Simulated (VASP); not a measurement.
# AlN in VASP: notebook

Runs on AlN. Level: PBE+D3(BJ). Tasks: single point.

Everything below comes from runs of VASP 6.6.1. Logs are shortened: lines on timing, memory, paths and dates and some standing lists are left out, and cuts for length are marked.

**1. The cell of the first run**

The cell holds a slab with vacuum, 2 atoms: a = 3.077 Å, b = 3.077 Å, c = 28.000 Å, α = 90.00°, β = 90.00°, γ = 120.00°.

**2. Single point, PBE+D3(BJ)**

The input, INCAR:

```
SYSTEM = AlN
ALGO = Normal
DIPOL = 0.5 0.5 0.500
EDIFF = 1E-6
ENCUT = 520
GGA = PE
GGA_COMPAT = .False.
IDIPOL = 3
ISIF = 2
ISMEAR = 0
IVDW = 12
LASPH = .True.
LCHARG = .False.
LDIPOL = .True.
LREAL = .False.
LWAVE = .False.
NBANDS = 11
NELM = 120
NELMDL = -8
PREC = Accurate
SIGMA = 0.02
```

The input, KPOINTS:

```
k-points
0
Gamma
  9 9 1
  0 0 0
```

The input, POSCAR:

```
AlN
1.0
    3.0770000000      0.0000000000      0.0000000000
   -1.5385000000      2.6647601674      0.0000000000
    0.0000000000      0.0000000000     28.0000000000
Al N
1 1
Direct
    0.3333333333      0.6666666667      0.5025535714
    0.6666666667      0.3333333333      0.4974464286
```

Potentials or basis: VASP PAW PBE potentials, release 64 (Al, N).

Launch:

```sh
> cat potpaw_PBE.64/Al/POTCAR potpaw_PBE.64/N/POTCAR > POTCAR
> mpirun -np 1 vasp_std > vasp.out
```

OUTCAR:

```text
SYSTEM = AlN
   EDIFF = 1E-6
   ENCUT = 520
   GGA = PE
   ISIF = 2
   ISMEAR = 0
   IVDW = 12
   LASPH = .True.
   LREAL = .False.
   NELM = 120
   NELMDL = -8
   PREC = Accurate
 IVDW          = 12

 ion  position               nearest neighbor table
   1  0.333  0.667  0.503-   2 1.78   2 1.78   2 1.78
   2  0.667  0.333  0.497-   1 1.78   1 1.78   1 1.78

  LATTYP: Found a hexagonal cell.
 ALAT       =     3.0770000000
 C/A-ratio  =     9.0997725057

  Lattice vectors:

 A1 = (   3.0770000000,   0.0000000000,   0.0000000000)
 A2 = (  -1.5385000000,   2.6647601674,   0.0000000000)
 A3 = (   0.0000000000,   0.0000000000,  28.0000000000)

Analysis of symmetry for initial positions (statically):
=====================================================================
 Subroutine PRICEL returns:
 Original cell was already a primitive cell.

 Routine SETGRP: Setting up the symmetry group for a
 hexagonal supercell.

 Subroutine GETGRP returns: Found  6 space group operations
 (whereof  6 operations were pure point group operations)
 out of a pool of 24 trial point group operations.

The static configuration has the point symmetry C_3v.

Analysis of symmetry for dynamics (positions and initial velocities):
=====================================================================
 Subroutine PRICEL returns:
 Original cell was already a primitive cell.

 Routine SETGRP: Setting up the symmetry group for a
 hexagonal supercell.

 Subroutine GETGRP returns: Found  6 space group operations
 (whereof  6 operations were pure point group operations)
 out of a pool of 24 trial point group operations.

The dynamic configuration has the point symmetry C_3v.

 Subroutine INISYM returns: Found  6 space group operations
 (whereof  6 operations are pure point group operations),
 and found     1 'primitive' translations

----------------------------------------------------------------------------------------

                                     Primitive cell

  volume of cell :     229.5851

  direct lattice vectors                    reciprocal lattice vectors
     3.077000000  0.000000000  0.000000000     0.324991875  0.187634147  0.000000000
    -1.538500000  2.664760167  0.000000000     0.000000000  0.375268293  0.000000000
     0.000000000  0.000000000 28.000000000     0.000000000  0.000000000  0.035714286

  length of vectors
     3.077000000  3.077000000 28.000000000     0.375268293  0.375268293  0.035714286

  position of ions in fractional coordinates (direct lattice)
     0.333333333  0.666666667  0.502553571
     0.666666667  0.333333333  0.497446429

  ion indices of the primitive-cell ions
   primitive index   ion index
                 1           1
                 2           2

----------------------------------------------------------------------------------------

 KPOINTS: k-points

Automatic generation of k-mesh.
 Grid dimensions read from file:
 generate k-points for:    9    9    1

 Generating k-lattice:

  Cartesian coordinates                     Fractional coordinates (reciprocal lattice)
     0.036110208  0.020848239  0.000000000     0.111111111  0.000000000  0.000000000
     0.000000000  0.041696477  0.000000000     0.000000000  0.111111111  0.000000000
     0.000000000  0.000000000  0.035714286     0.000000000  0.000000000  1.000000000

  Length of vectors
     0.041696477  0.041696477  0.035714286

  Shift w.r.t. Gamma in fractional coordinates (k-lattice)
     0.000000000  0.000000000  0.000000000

 Subroutine IBZKPT returns following result:
 ===========================================

 Found     12 irreducible k-points:

 Following reciprocal coordinates:
            Coordinates               Weight
  0.000000  0.000000  0.000000      1.000000
  0.111111  0.000000  0.000000      6.000000
  0.222222  0.000000  0.000000      6.000000
  0.333333  0.000000  0.000000      6.000000
  0.444444  0.000000  0.000000      6.000000
  0.111111  0.111111  0.000000      6.000000
  0.222222  0.111111  0.000000     12.000000
  0.333333  0.111111  0.000000     12.000000
  0.444444  0.111111  0.000000      6.000000
  0.222222  0.222222  0.000000      6.000000
  0.333333  0.222222  0.000000     12.000000
  0.333333  0.333333  0.000000      2.000000
   k-points           NKPTS =     12   k-points in BZ     NKDIM =     12   number of bands    NBANDS=     11
   number of dos      NEDOS =    301   number of ions     NIONS =      2
   total plane-waves  NPLWV = 120960
   dimension x,y,z NGX =    24 NGY =   24 NGZ =  210
   dimension x,y,z NGXF=    48 NGYF=   48 NGZF=  420
   ions per type =               1   1
   NGX,Y,Z   is equivalent  to a cutoff of  12.97, 12.97, 12.47 a.u.
   NGXF,Y,Z  is equivalent  to a cutoff of  25.93, 25.93, 24.94 a.u.
 SYSTEM =  AlN
   PREC   = accura    normal or accurate (medium, high low for compatibility)
   ISTART =      0    job   : 0-new  1-cont  2-samecut
   ICHARG =      2    charge: 1-file 2-atom 10-const
   ISPIN  =      1    spin polarized calculation?
   LNONCOLLINEAR =      F non collinear calculations
   LSORBIT =      F    spin-orbit coupling
   LASPH  =      T    aspherical Exc in radial PAW
   ENCUT  =  520.0 eV  38.22 Ry    6.18 a.u.   5.72  5.72 52.06*2*pi/ulx,y,z
   NELM   =    120;   NELMIN=  2; NELMDL= -8     # of ELM steps
   EDIFF  = 0.1E-05   stopping-criterion for ELM
   LREAL  =      F    real-space projection
   EDIFFG = 0.1E-04   stopping-criterion for IOM
   NSW    =      0    number of steps for IOM
   IBRION =     -1    ionic relax: 0-MD 1-quasi-New 2-CG
   NFREE  =      0    steps in history (QN), initial steepest desc. (CG)
   ISIF   =      2    stress and relaxation
   ISYM   =      2    0-nonsym 1-usesym 2-fastsym
   POTIM  = 0.5000    time-step for ionic-motion
   TEBEG  =    0.0;   TEEND  =   0.0 temperature during run
   PSTRESS=    0.0 pullay stress
   NELECT =       8.0000    total number of electrons
   NUPDOWN=      -1.0000    fix difference up-down
   EMIN   =  10.00;   EMAX   =-10.00  energy-range for DOS
   EFERMI =   0.00;   METHOD = LEGACY
   ISMEAR =     0;   SIGMA  =   0.02  broadening in eV -4-tet -1-fermi 0-gaus
   EFERMI_NEDOS =   21; number of points for ismear=-14 and -15
   IALGO  =     38    algorithm
   IMIX   =      4    mixing-type and parameters
     AMIX     =   0.40;   BMIX     =  1.00
     AMIX_MAG =   1.60;   BMIX_MAG =  1.00
  volume/ion in A,a.u.               =     114.79       774.66
  Fermi-wavevector in a.u.,A,eV,Ry     =   0.534717  1.010468  3.890202  0.285922
  Thomas-Fermi vector in A             =   1.559250
   LORBIT       =      0    0 simple, 1 ext, 2 COOP (PROOUT), +10 PAW based schemes
   GGA     = PE    functional components
   LHFCALC =     F    Hartree Fock is set to
   AEXX    =    0.0000 exact exchange contribution
   IVDW    =    12    specifies the selected vdW correction
   LEPSILON=     F    determine dielectric tensor
   LRPA    =     F    only Hartree local field effects (RPA)
 non-spin polarized calculation
 Gauss-broadening in eV      SIGMA  =   0.02
  energy-cutoff  :      520.00
  volume of cell :      229.59
 maximum number of plane-waves:      6204
 NGX is ok and might be reduce to    24
   NGX = 11   NGY = 11   NGZ =105

 number of electron       7.9999997 magnetization

 dipolmoment           0.000000      0.000000     -0.049527 electrons x Angstroem

 Free energy of the ion-electron system (eV)
  ---------------------------------------------------
  ext. energy  EPLUGINS =         0.00000000
  ---------------------------------------------------
  free energy    TOTEN  =       -13.78387613 eV

  energy without entropy =      -13.78387613  energy(sigma->0) =      -13.78387613

 E-fermi :  -4.1946     XC(G=0):  -1.5253

 val. band max:       -4.3342063704   @ k =   0.3333   0.3333   0.0000
 cond. band min:      -1.5052490120   @ k =   0.0000   0.0000   0.0000
 fundamental gap:      2.8289573583
 Fermi energy:        -4.1946045621

 k-point     1 :       0.0000    0.0000    0.0000
  band No.  band energies     occupation
      1     -18.1253      2.00000
      2      -6.7221      2.00000
      3      -4.9430      2.00000
      4      -4.9430      2.00000
      5      -1.5052      0.00000
      6       0.4455      0.00000
      7       0.8105      0.00000
      8       1.3291      0.00000
      9       1.6229      0.00000
     10       2.2386      0.00000
     11       2.4362      0.00000

 k-point     2 :       0.1111    0.0000    0.0000
  band No.  band energies     occupation
      1     -17.9865      2.00000
      2      -6.5506      2.00000
      3      -5.5875      2.00000
      4      -5.0414      2.00000
      5      -1.1231      0.00000
      6       0.7261      0.00000
      7       1.0675      0.00000
      8       1.5563      0.00000
      9       1.8996      0.00000
     10       2.4987      0.00000
     11       2.6925      0.00000

 k-point     3 :       0.2222    0.0000    0.0000
  band No.  band energies     occupation
      1     -17.6043      2.00000
      2      -6.9366      2.00000
      3      -6.0332      2.00000
      4      -5.2761      2.00000
      5      -0.3189      0.00000
      6       1.5026      0.00000
      7       1.7733      0.00000
      8       2.2005      0.00000
      9       2.6951      0.00000
     10       3.1622      0.00000
     11       3.4450      0.00000
[... 99 lines left out ...]
 k-point    11 :       0.3333    0.2222    0.0000
  band No.  band energies     occupation
      1     -16.5502      2.00000
      2      -8.6118      2.00000
      3      -7.0553      2.00000
      4      -4.5040      2.00000
      5       1.3041      0.00000
      6       3.4294      0.00000
      7       4.2314      0.00000
      8       5.3228      0.00000
      9       5.5477      0.00000
     10       5.8358      0.00000
     11       6.4536      0.00000

 k-point    12 :       0.3333    0.3333    0.0000
  band No.  band energies     occupation
      1     -16.4433      2.00000
      2      -8.1036      2.00000
      3      -7.9683      2.00000
      4      -4.3342      2.00000
      5       1.5941      0.00000
      6       3.5507      0.00000
      7       4.4085      0.00000
      8       5.6133      0.00000
      9       6.0392      0.00000
     10       7.4089      0.00000
     11       7.6345      0.00000

------------------------ aborting loop because EDIFF is reached ----------------------------------------

 vacuum level on the upper side and lower side of the slab       (xc-potential included)        -0.547         0.525

 Edisp (eV)   -0.19053

 E8    (eV) :    -0.0784

  FORCE on cell =-STRESS in cart. coord.  units (eV):
  Direction    XX          YY          ZZ          XY          YZ          ZX
  --------------------------------------------------------------------------------------
  -------------------------------------------------------------------------------------
  Total       1.48428     1.48428    -0.12271     0.00000     0.00000     0.00000
  in kB      10.35819    10.35819    -0.85636     0.00000     0.00000     0.00000
  external pressure =        6.62 kB  Pullay stress =        0.00 kB

 VOLUME and BASIS-vectors are now :
 -----------------------------------------------------------------------------
  energy-cutoff  :      520.00
  volume of cell :      229.59
      direct lattice vectors                 reciprocal lattice vectors
     3.077000000  0.000000000  0.000000000     0.324991875  0.187634147  0.000000000
    -1.538500000  2.664760167  0.000000000     0.000000000  0.375268293  0.000000000
     0.000000000  0.000000000 28.000000000     0.000000000  0.000000000  0.035714286

 POSITION                                       TOTAL-FORCE (eV/Angst)
 -----------------------------------------------------------------------------------
     -0.00000      1.77651     14.07150        -0.000000      0.000000     -0.783311
      1.53850      0.88825     13.92850         0.000000     -0.000000      0.783311
 -----------------------------------------------------------------------------------
    total drift:                               -0.000000      0.000000     -0.000141

  FREE ENERGIE OF THE ION-ELECTRON SYSTEM (eV)
  ---------------------------------------------------
  free  energy   TOTEN  =       -13.9744101682 eV

  energy  without entropy=      -13.9744101682  energy(sigma->0) =      -13.97441017

 vacuum level on the upper side and lower side of the slab         0.468         1.562
```

Wall time 1.8 min (1 thread of Intel Xeon 8259CL, shared host); peak memory 0.34 GiB.

What came out:

```
Free energy                : -13.9744 eV
Largest force              : 0.783 eV/Å
Band gap on the k mesh     : 2.83 eV (least direct gap 3.44 eV)
Dispersion energy per atom : -0.095 eV
```

Forces on the atoms (eV/Å):
```
Al   0.000  0.000 -0.783
N    0.000  0.000  0.783
```

**3. Single point, PBE+D3(BJ)**

The input, INCAR:

```
PREC     = Accurate       # precision mode
ENCUT    = 520            # plane-wave cutoff, eV
EDIFF    = 1E-6           # SCF threshold, eV
ISMEAR   = 0              # smearing method
SIGMA    = 0.02           # smearing width, eV
LREAL    = False          # projectors in reciprocal space
LASPH    = True           # aspherical terms in the spheres
NELM     = 120            # most SCF steps
ALGO     = Normal         # electronic algorithm
ISIF     = 2              # what is computed and relaxed
LWAVE    = False          # write WAVECAR
LCHARG   = False          # write CHGCAR
LDIPOL   = True         
IDIPOL   = 3            
DIPOL    = 0.5 0.5 0.500
GGA      = PE             # functional
IVDW     = 12             # dispersion correction
NBANDS   = 11             # bands
GGA_COMPAT= False        
NELMDL   = -8
```

The input, KPOINTS:

```
Automatic mesh
0
Gamma
  9 9 1
```

The input, POSCAR:

```
AlN
1.0
    3.0770000000      0.0000000000      0.0000000000
   -1.5385000000      2.6647601674      0.0000000000
    0.0000000000      0.0000000000     28.0000000000
Al N
1 1
Direct
    0.3333333333      0.6666666667      0.5076607143
    0.6666666667      0.3333333333      0.4923392857
```

Potentials or basis: VASP PAW PBE potentials, release 64 (Al, N).

Launch:

```sh
> cat potpaw_PBE.64/Al/POTCAR potpaw_PBE.64/N/POTCAR > POTCAR
> mpirun -np 1 vasp_std > vasp.out
```

OUTCAR:

```text
PREC = Accurate
   ENCUT = 520
   EDIFF = 1E-6
   ISMEAR = 0
   LREAL = False
   LASPH = True
   NELM = 120
   ISIF = 2
   GGA = PE
   IVDW = 12
   NELMDL = -8
 IVDW          = 12

 ion  position               nearest neighbor table
   1  0.333  0.667  0.508-   2 1.83   2 1.83   2 1.83
   2  0.667  0.333  0.492-   1 1.83   1 1.83   1 1.83

  LATTYP: Found a hexagonal cell.
 ALAT       =     3.0770000000
 C/A-ratio  =     9.0997725057

  Lattice vectors:

 A1 = (   3.0770000000,   0.0000000000,   0.0000000000)
 A2 = (  -1.5385000000,   2.6647601674,   0.0000000000)
 A3 = (   0.0000000000,   0.0000000000,  28.0000000000)

Analysis of symmetry for initial positions (statically):
=====================================================================
 Subroutine PRICEL returns:
 Original cell was already a primitive cell.

 Routine SETGRP: Setting up the symmetry group for a
 hexagonal supercell.

 Subroutine GETGRP returns: Found  6 space group operations
 (whereof  6 operations were pure point group operations)
 out of a pool of 24 trial point group operations.

The static configuration has the point symmetry C_3v.

Analysis of symmetry for dynamics (positions and initial velocities):
[... 166 lines left out ...]
      9       1.9676      0.00000
     10       2.4578      0.00000
     11       2.7393      0.00000
[... 141 lines left out ...]
 k-point    12 :       0.3333    0.3333    0.0000
  band No.  band energies     occupation
      1     -16.5185      2.00000
      2      -8.0654      2.00000
      3      -7.8997      2.00000
      4      -4.5659      2.00000
      5       0.1729      0.00000
      6       1.7983      0.00000
      7       4.2950      0.00000
      8       5.6767      0.00000
      9       6.3924      0.00000
     10       6.5252      0.00000
     11       6.7741      0.00000

------------------------ aborting loop because EDIFF is reached ----------------------------------------

 vacuum level on the upper side and lower side of the slab       (xc-potential included)        -1.402         1.381

 Edisp (eV)   -0.18972

 E8    (eV) :    -0.0781

  FORCE on cell =-STRESS in cart. coord.  units (eV):
  Direction    XX          YY          ZZ          XY          YZ          ZX
  --------------------------------------------------------------------------------------
  -------------------------------------------------------------------------------------
  Total       0.49906     0.49906    -1.03597     0.00000     0.00000     0.00000
  in kB       3.48275     3.48275    -7.22963     0.00000     0.00000     0.00000
  external pressure =       -0.09 kB  Pullay stress =        0.00 kB

 VOLUME and BASIS-vectors are now :
 -----------------------------------------------------------------------------
  energy-cutoff  :      520.00
  volume of cell :      229.59
      direct lattice vectors                 reciprocal lattice vectors
     3.077000000  0.000000000  0.000000000     0.324991875  0.187634147  0.000000000
    -1.538500000  2.664760167  0.000000000     0.000000000  0.375268293  0.000000000
     0.000000000  0.000000000 28.000000000     0.000000000  0.000000000  0.035714286

 POSITION                                       TOTAL-FORCE (eV/Angst)
 -----------------------------------------------------------------------------------
     -0.00000      1.77651     14.21450        -0.000000      0.000000     -2.402478
      1.53850      0.88825     13.78550         0.000000     -0.000000      2.402478
 -----------------------------------------------------------------------------------
    total drift:                               -0.000000      0.000000     -0.000213

  FREE ENERGIE OF THE ION-ELECTRON SYSTEM (eV)
  ---------------------------------------------------
  free  energy   TOTEN  =       -13.5226486961 eV

  energy  without entropy=      -13.5226486961  energy(sigma->0) =      -13.52264870

 vacuum level on the upper side and lower side of the slab        -0.372         2.466
```

Wall time 1.8 min (1 thread of Intel Xeon 8259CL, shared host); peak memory 0.34 GiB.

What came out:

```yaml
Free_energy: -13.5226 eV
Largest_force: 2.402 eV/Å
Band_gap_on_the_k_mesh: 1.99 eV (least direct gap 2.19 eV)
Dispersion_energy_per_atom: -0.095 eV
```

Forces in eV/Å, atoms in the order of the input:
```
Al   0.000  0.000 -2.402
N    0.000  0.000  2.402
```

Levels at points of the mesh, in eV from the valence-band top:
| k point | band 1 | band 2 | band 3 | band 4 | band 5 | band 6 | band 7 | band 8 |
| --- | --- | --- | --- | --- | --- | --- | --- | --- |
| (0.00, 0.00, 0.00) | -13.61 | -2.66 | -0.20 | -0.20 | 1.99 | 4.22 | 4.71 | 5.61 |

[end of part 1 of 2]
